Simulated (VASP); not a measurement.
Input of a VASP 6.6.1 run:

The input INCAR:

```
PREC = Accurate
ENCUT = 520
EDIFF = 1E-6
ISMEAR = -1
SIGMA = 0.15
LREAL = F
LASPH = T
NELM = 150
ALGO = Normal
ISIF = 2
LWAVE = F
LCHARG = F
ISPIN = 2
MAGMOM = 5.6 5.6 0 0
LORBIT = 11
LMAXMIX = 6
GGA = CA
NBANDS = 31
```

File KPOINTS:

```
regular mesh
0
Gamma
  4 8 8
```

The input POSCAR:

```
EuMg
1.0
    8.0826700000      0.0000000000      0.0000000000
    0.0000000000      4.0413300000      0.0000000000
    0.0000000000      0.0000000000      4.0413300000
Eu Mg
2 2
Direct
    0.2500000000      0.5000000000      0.5000000000
    0.7500000000      0.5000000000      0.5000000000
    0.0000000000      0.0000000000      0.0000000000
    0.5000000000      0.0000000000      0.0000000000
```

Potentials or basis: VASP PAW PBE potentials, release 64 (Eu, Mg).

Run with:

```console
$ cat potpaw_PBE.64/Eu/POTCAR potpaw_PBE.64/Mg/POTCAR > POTCAR
$ mpirun -np 1 vasp_std > vasp.out
```

Question: What does it give for the pressure?

Answer: -3.1 GPa.

Question: What does it give for the site moments?

Answer: Eu +6.61; Mg +0.01 μB.

Question: Estimate the net moment.

Answer: 14.33 μB per cell.

Caveat: the cell stands under tension; the PAW data sets were made with another functional, which shifts forces and pressure a little. The state reached can hang on the start; a lower one may exist.

Cost: the LDA single point behind this (4 atoms in its input) took 13 min on one MPI rank of Intel Xeon 8481C. The host was shared with other jobs.
